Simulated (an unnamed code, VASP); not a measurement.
## CdF2: VASP beside the unnamed code

File INCAR:

```
SYSTEM = CdF2
PREC = Accurate
ENCUT = 700
EDIFF = 1E-7
ISMEAR = 0
SIGMA = 0.1
LREAL = .False.
LASPH = .True.
NELM = 120
ALGO = Normal
ISIF = 3
LWAVE = .False.
LCHARG = .False.
GGA = PE
IBRION = 2
NSW = 90
EDIFFG = -0.04
GGA_COMPAT = .False.
NELMIN = 4
```

Contents of KPOINTS:

```
Automatic mesh
0
Gamma
  4 4 4
  0 0 0
```

File POSCAR:

```
CdF2
1.0
    4.0836437200      0.0000000000      0.0000000000
    0.0000000000      4.0836437200      0.0000000000
    0.0000000000      0.0000000000      5.7751443400
Cd F
1 2
Direct
    0.0000000000      0.0000000000      0.0000000000
    0.5000000000      0.0000000000      0.2500000000
    0.0000000000      0.5000000000      0.7500000000
```

Input for the unnamed code:

```yaml
crystal:
  lattice:
    - [4.08364372, 0.0, 0.0]
    - [0.0, 4.08364372, 0.0]
    - [0.0, 0.0, 5.77514434]
  atoms:
    - { symbol: Cd, position: [0.0, 0.0, 0.0] }
    - { symbol: F, position: [0.5, 0.0, 0.25] }
    - { symbol: F, position: [0.0, 0.5, 0.75] }
basis:
  ecutwfc: 420
kpoints:
  mp_grid: { grid: [4, 4, 4] }
hamiltonian:
  xc: pbe
scf:
  occupations: { method: gaussian, width: 0.1 }
  lower_state_search: "off"
output:
  forces: true
  stress: true
  eigenvalues: true
relax:
  adjacent_minimum: "off"
  f_tol: 0.04
  max_steps: 70
  cell: { stress_tol: 0.4 }
```

Change from the starting cell: ordered vacancies on the cation sites of zinc blende (P-4m2, No. 115).

Alike in both runs: task relaxation of cell and atoms; functional PBE; k mesh 4 × 4 × 4; occupations gaussian, width 0.1 eV; no spin polarisation.

|  | VASP | unnamed code |
| --- | --- | --- |
| version | VASP 6.6.1 | unnamed code |
| potentials or method | VASP PAW PBE potentials, release 64 (Cd_sv_GW, F) | scalar-relativistic, plane waves, PAW |
| plane-wave cutoff (eV) | 700 | 420 |
| valence electrons in the cell | 34 | 34 |

```csv
,VASP,unnamed code,unnamed code less VASP
"gap on the k mesh at the Fermi level, each at its own relaxed structure (eV)",2.66,3.57,+0.905
relaxed volume (Å³/atom),15.84,27.51,+11.667
relaxed length of the cell vector where the two differ most in proportion (Å),3.321,5.560,+2.2394
```

One of these differences is far larger than is usual between the two programs; its cause wasn't traced.

Noted on VASP's run: the volume moved by over 15 %.

Run times:

- unnamed code: 39 s of wall time on 1 thread of an Arm Neoverse N1, started by `dft run input.yaml --threads 1 --pin off --max-ram 2560MiB --backend cpu --events-out ev --progress --plain --runs-dir out`.

Each time is that of a single run on a shared host, so it is rough. The unnamed code's time covers its whole relaxation, of 6 steps. The unnamed code was a development build.
